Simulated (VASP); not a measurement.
# Ga2AsP (P3m1) in VASP: relaxation of cell and atoms with PBE

Aim: the relaxation of cell and atoms of Ga2AsP with PBE.

Program: VASP 6.6.1. These are calculated values, not measurements. Logs are shortened: lines on timing, memory, paths and dates and some standing lists are left out, and cuts for length are marked.

## (1) The cell of the first run

Symmetry: P3m1, No. 156, trigonal system. The conventional cell has a = 3.960 Å, b = 3.960 Å, c = 6.527 Å, α = 90.00°, β = 90.00°, γ = 120.00°. Ga (site symmetry 3m) has 3 P at 2.41 Å and 1 As at 2.49 Å within 3.2 Å. Ga (site symmetry 3m) has 1 P at 2.39 Å and 3 As at 2.45 Å within 3.2 Å. P (site symmetry 3m) has 4 Ga at 2.39 to 2.41 Å within 3.2 Å. As (site symmetry 3m) has 4 Ga at 2.45 to 2.49 Å within 3.2 Å.

## (2) Relaxation of cell and atoms, PBE

The input, INCAR:

```
PREC = Accurate
ENCUT = 500
EDIFF = 1E-7
ISMEAR = 0
SIGMA = 0.02
LREAL = False
LASPH = True
NELM = 120
ALGO = Normal
ISIF = 3
LWAVE = False
LCHARG = False
GGA = PE
IBRION = 2
NSW = 100
EDIFFG = -0.01
GGA_COMPAT = False
NELMIN = 4
```

The input, KPOINTS:

```
regular mesh
0
Gamma
  12 12 4
```

The input, POSCAR:

```
Ga2AsP
1.0
    3.9597286666      0.0000000000      0.0000000000
   -1.9798643333      3.4292256174      0.0000000000
    0.0000000000      0.0000000000      6.5271646274
Ga P As
2 1 1
Direct
    0.3333333333      0.6666666667      0.9927393727
    0.6666666667      0.3333333333      0.5075006831
    0.6666666667      0.3333333333      0.8742798306
    0.3333333333      0.6666666667      0.3734800935
```

Potentials or basis: VASP PAW PBE potentials, release 64 (Ga_d, P, As).

Started as:

```console
$ cat potpaw_PBE.64/Ga_d/POTCAR potpaw_PBE.64/P/POTCAR potpaw_PBE.64/As/POTCAR > POTCAR
$ mpirun -np 1 vasp_std > vasp.out
```

OUTCAR:

```text
PREC = Accurate
   ENCUT = 500
   EDIFF = 1E-7
   ISMEAR = 0
   LREAL = False
   LASPH = True
   NELM = 120
   ISIF = 3
   GGA = PE
   IBRION = 2
   NSW = 100
   EDIFFG = -0.01
   NELMIN = 4

 ion  position               nearest neighbor table
   1  0.333  0.667  0.993-   3 2.41   3 2.41   3 2.41   4 2.49
   2  0.667  0.333  0.508-   3 2.39   4 2.45   4 2.45   4 2.45
   3  0.667  0.333  0.874-   2 2.39   1 2.41   1 2.41   1 2.41
   4  0.333  0.667  0.373-   2 2.45   2 2.45   2 2.45   1 2.49

  LATTYP: Found a hexagonal cell.
 ALAT       =     3.9597286666
 C/A-ratio  =     1.6483868409

  Lattice vectors:

 A1 = (   3.9597286666,   0.0000000000,   0.0000000000)
 A2 = (  -1.9798643333,   3.4292256174,   0.0000000000)
 A3 = (   0.0000000000,   0.0000000000,   6.5271646274)

Analysis of symmetry for initial positions (statically):
=====================================================================
 Subroutine PRICEL returns:
 Original cell was already a primitive cell.

 Routine SETGRP: Setting up the symmetry group for a
 hexagonal supercell.

 Subroutine GETGRP returns: Found  6 space group operations
 (whereof  6 operations were pure point group operations)
 out of a pool of 24 trial point group operations.

The static configuration has the point symmetry C_3v.

Analysis of symmetry for dynamics (positions and initial velocities):
=====================================================================
 Subroutine PRICEL returns:
 Original cell was already a primitive cell.

 Routine SETGRP: Setting up the symmetry group for a
 hexagonal supercell.

 Subroutine GETGRP returns: Found  6 space group operations
 (whereof  6 operations were pure point group operations)
 out of a pool of 24 trial point group operations.

The dynamic configuration has the point symmetry C_3v.

 Subroutine INISYM returns: Found  6 space group operations
 (whereof  6 operations are pure point group operations),
 and found     1 'primitive' translations

----------------------------------------------------------------------------------------

                                     Primitive cell

  volume of cell :      88.6311

[... 97 lines left out ...]
   NFREE  =      1    steps in history (QN), initial steepest desc. (CG)
   ISIF   =      3    stress and relaxation
   ISYM   =      2    0-nonsym 1-usesym 2-fastsym
   POTIM  = 0.5000    time-step for ionic-motion
   TEBEG  =    0.0;   TEEND  =   0.0 temperature during run
   PSTRESS=    0.0 pullay stress
   NELECT =      36.0000    total number of electrons
   NUPDOWN=      -1.0000    fix difference up-down
   EMIN   =  10.00;   EMAX   =-10.00  energy-range for DOS
   EFERMI =   0.00;   METHOD = LEGACY
   ISMEAR =     0;   SIGMA  =   0.02  broadening in eV -4-tet -1-fermi 0-gaus
   EFERMI_NEDOS =   21; number of points for ismear=-14 and -15
   IALGO  =     38    algorithm
   IMIX   =      4    mixing-type and parameters
     AMIX     =   0.40;   BMIX     =  1.00
     AMIX_MAG =   1.60;   BMIX_MAG =  1.00
  volume/ion in A,a.u.               =      22.16       149.53
  Fermi-wavevector in a.u.,A,eV,Ry     =   1.212403  2.291109 19.999488  1.469921
  Thomas-Fermi vector in A             =   2.347888
   LORBIT       =      0    0 simple, 1 ext, 2 COOP (PROOUT), +10 PAW based schemes
   GGA     = PE    functional components
   LHFCALC =     F    Hartree Fock is set to
   AEXX    =    0.0000 exact exchange contribution
   IVDW    =     0    specifies the selected vdW correction
   LEPSILON=     F    determine dielectric tensor
   LRPA    =     F    only Hartree local field effects (RPA)
 conjugate gradient relaxation of ions
 non-spin polarized calculation
 Gauss-broadening in eV      SIGMA  =   0.02
  energy-cutoff  :      500.00
  volume of cell :       88.63
 maximum number of plane-waves:      2268
 NGX is ok and might be reduce to    30
   NGX = 15   NGY = 15   NGZ = 23

--------------------------------------- Ionic step        1  -------------------------------------------

 number of electron      36.0000006 magnetization

 Free energy of the ion-electron system (eV)
  ---------------------------------------------------
  ext. energy  EPLUGINS =         0.00000000
  ---------------------------------------------------
  free energy    TOTEN  =       -17.31664709 eV

  energy without entropy =      -17.31664709  energy(sigma->0) =      -17.31664709

------------------------ aborting loop because EDIFF is reached ----------------------------------------

  FORCE on cell =-STRESS in cart. coord.  units (eV):
  Direction    XX          YY          ZZ          XY          YZ          ZX
  --------------------------------------------------------------------------------------
  -------------------------------------------------------------------------------------
  Total        0.1753244      0.1753244      0.2023567      0.0000000      0.0000000      0.0000000
  in kB        3.1693262      3.1693262      3.6579872      0.0000000      0.0000000      0.0000000
  external PRESSURE =       3.3322132 kB  Pullay stress =       0.0000000 kB
[... 177 lines left out ...]
--------------------------------------- Ionic step        6  -------------------------------------------

 number of electron      36.0000004 magnetization

 Free energy of the ion-electron system (eV)
  ---------------------------------------------------
  ext. energy  EPLUGINS =         0.00000000
  ---------------------------------------------------
  free energy    TOTEN  =       -17.31722497 eV

  energy without entropy =      -17.31722497  energy(sigma->0) =      -17.31722497

 E-fermi :   4.1797     XC(G=0):  -9.5271

 val. band max:        4.0827638643   @ k =   0.0000   0.0000   0.0000
 cond. band min:       4.7798506790   @ k =   0.0000   0.0000   0.0000
 fundamental gap:      0.6970868147
 Fermi energy:         4.1797014753

 k-point     1 :       0.0000    0.0000    0.0000
  band No.  band energies     occupation
      1     -10.8552      2.00000
      2     -10.8029      2.00000
      3     -10.8029      2.00000
      4     -10.7385      2.00000
      5     -10.7385      2.00000
      6     -10.6753      2.00000
[... 589 lines left out ...]
     21       7.8878      0.00000
     22       8.3922      0.00000

 [... further k-points ...]

------------------------ aborting loop because EDIFF is reached ----------------------------------------

  FORCE on cell =-STRESS in cart. coord.  units (eV):
  Direction    XX          YY          ZZ          XY          YZ          ZX
  --------------------------------------------------------------------------------------
  -------------------------------------------------------------------------------------
  Total        0.0090779      0.0090779      0.0079851      0.0000000     -0.0000000      0.0000000
  in kB        0.1633528      0.1633528      0.1436889      0.0000000     -0.0000000      0.0000000
  external PRESSURE =       0.1567982 kB  Pullay stress =       0.0000000 kB
[... 19 lines left out ...]
  FREE ENERGIE OF THE ION-ELECTRON SYSTEM (eV)
  ---------------------------------------------------
  free  energy   TOTEN  =       -17.3172249680 eV

  energy  without entropy=      -17.3172249680  energy(sigma->0) =      -17.31722497

 reached required accuracy - stopping structural energy minimisation
```

OSZICAR:

```text
N       E                     dE             d eps       ncg     rms          rms(c)
DAV:   1     0.236678863918E+03    0.23668E+03   -0.17364E+04  3048   0.228E+03
DAV:   2     0.911096545412E+01   -0.22757E+03   -0.22277E+03  3228   0.471E+02
[... 47 lines left out ...]
       N       E                     dE             d eps       ncg     rms          rms(c)
DAV:   1    -0.173172215356E+02   -0.79950E-05   -0.44865E-03  3522   0.487E-01    0.187E-02
DAV:   2    -0.173172266252E+02   -0.50896E-05   -0.11809E-04  4498   0.112E-01    0.858E-03
DAV:   3    -0.173172249792E+02    0.16460E-05   -0.68104E-06  4276   0.349E-02    0.270E-03
DAV:   4    -0.173172249363E+02    0.42895E-07   -0.13479E-06  4064   0.111E-02    0.112E-03
DAV:   5    -0.173172249680E+02   -0.31660E-07   -0.56287E-08  2150   0.256E-03
   6 F= -.17317225E+02 E0= -.17317225E+02  d E =-.500242E-04
```

Run time: 11 min. Hardware: 1 thread of Oxide Virtual Turin-like, shared host; peak memory 0.26 GiB.

What came out:

* Free energy: -17.3172 eV
* Relaxed volume: 22.26 Å³/atom
* Relaxed cell: a = 3.965 Å, b = 3.965 Å, c = 6.538 Å, α = 90.00°, β = 90.00°, γ = 120.00°
* Space group after relaxing (to 0.1 Å): P3m1 (No. 156)
* Energy gained by relaxing: 0.1 meV/atom
* Ionic steps: 6
* Pressure after relaxing: 0.0 GPa
* Band gap on the k mesh: 0.70 eV

Forces on the atoms (eV/Å):
```
Ga   0.000  0.000 -0.001
Ga   0.000  0.000  0.002
P    0.000  0.000  0.003
As   0.000  0.000 -0.003
```

Step by step:
```tsv
step	energy change (eV)	largest force (eV/Å)	pressure (GPa)	volume (Å³)
1	0.0000	0.0447	0.33	88.63
2	-0.0005	0.0171	-0.11	89.22
3	-0.0005	0.0240	-0.04	89.09
4	-0.0005	0.0251	-0.01	89.07
5	-0.0006	0.0109	0.01	89.05
6	-0.0006	0.0029	0.02	89.04
```

Final structure:
```cif
data_structure
_symmetry_space_group_name_H-M 'P 1'
_symmetry_Int_Tables_number 1
_cell_length_a 3.9654
_cell_length_b 3.9654
_cell_length_c 6.5384
_cell_angle_alpha 90.000
_cell_angle_beta 90.000
_cell_angle_gamma 120.000
_cell_volume 89.04
loop_
_atom_site_label
_atom_site_type_symbol
_atom_site_fract_x
_atom_site_fract_y
_atom_site_fract_z
_atom_site_occupancy
Ga1 Ga 0.33333 0.66667 0.99220 1
Ga2 Ga 0.66667 0.33333 0.50799 1
P1 P 0.66667 0.33333 0.87440 1
As1 As 0.33333 0.66667 0.37341 1
```

Levels at points of the mesh, in eV from the valence-band top:
```csv
k point,band 15,band 16,band 17,band 18,band 19,band 20,band 21,band 22
"(0.00, 0.00, 0.00)",-1.36,-0.28,0.00,0.00,0.70,0.90,3.45,3.45
"(0.50, 0.00, 0.00)",-4.07,-2.74,-2.41,-1.20,1.34,2.40,3.71,4.49
"(0.00, 0.00, 0.50)",-1.09,-1.09,-0.43,-0.43,1.32,1.84,4.02,4.02
"(0.50, 0.00, 0.50)",-2.34,-2.33,-2.06,-1.84,1.24,1.47,2.75,3.12
```

Caveat: semilocal functionals underestimate gaps, and a narrow one can read as zero.
